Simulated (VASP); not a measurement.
The system is Cr2Ni.

```xyz
3
Lattice="3.2161 0.0000 0.0000 -1.6081 2.7852 0.0000 0.0000 0.0000 3.4725" Properties=species:S:1:pos:R:3 pbc="T T T"
Cr    0.0000    1.8568    1.7363
Cr    1.6081    0.9284    1.7363
Ni    0.0000    0.0000    0.0000
```

```yaml
Program: VASP 6.6.1
Task: relaxation of cell and atoms
Functional: PBE
Potentials_or_basis: VASP PAW PBE potentials, release 64 (Cr_pv, Ni)
Cutoff: 600 eV
k_mesh: 6 × 6 × 6
Occupations: gaussian, width 0.1 eV
Spin: no spin polarisation
```

At the start: pressure 74.8 GPa; volume 10.37 Å³/atom.

**Question.** How do energy, volume and symmetry change on relaxing?

**Answer.** Over 16 steps the energy falls by 1324.7 meV/atom and the volume is 11.35 Å³/atom (+9.5 %); space group P6/mmm (No. 191, to 0.05 Å).

The path:
```
step  energy change (eV)  largest force (eV/Å)  pressure (GPa)  volume (Å³)
   1              0.0000                0.0000           74.82        31.11
   2              0.2507                0.0000          -31.39        57.40
   3             -2.0928                0.0000          -10.38        41.16
   4             -2.1027                0.0000           -8.39        40.61
   5             -2.1045                0.0000           -7.08        40.29
   6             -2.6919                0.0000           -6.36        38.35
   7             -3.6894                0.0000           29.61        30.79
   8             -3.5915                0.0000            4.51        34.15
   9             -3.7934                0.0000           13.64        32.53
  10             -3.8078                0.0000           20.50        31.67
  11             -3.8499                0.0000            8.20        33.07
  12             -3.9033                0.0000           12.34        32.49
  13             -3.9714                0.0000            2.54        33.73
  14             -3.9739                0.0000            0.36        34.05
  15             -3.9739                0.0000            0.60        34.01
  16             -3.9742                0.0000            0.29        34.06
```

Final structure:
```cif
data_structure
_symmetry_space_group_name_H-M 'P 1'
_symmetry_Int_Tables_number 1
_cell_length_a 4.0491
_cell_length_b 4.0491
_cell_length_c 2.3985
_cell_angle_alpha 90.000
_cell_angle_beta 90.000
_cell_angle_gamma 120.000
_cell_volume 34.06
loop_
_atom_site_label
_atom_site_type_symbol
_atom_site_fract_x
_atom_site_fract_y
_atom_site_fract_z
_atom_site_occupancy
Cr1 Cr 0.33333 0.66667 0.50000 1
Cr2 Cr 0.66667 0.33333 0.50000 1
Ni1 Ni 0.00000 0.00000 0.00000 1
```

Caveat: the k points lie up to 0.44 Å⁻¹ apart in the final cell; the run has no spin polarisation.

Time and hardware: the PBE cell relaxation behind this (3 atoms in its input) needed 4.8 min on one MPI rank of Intel Xeon Platinum 8375C (Ice Lake). The command was `mpirun -np 1 vasp_std > vasp.out`. The host was shared, so the time is rough.
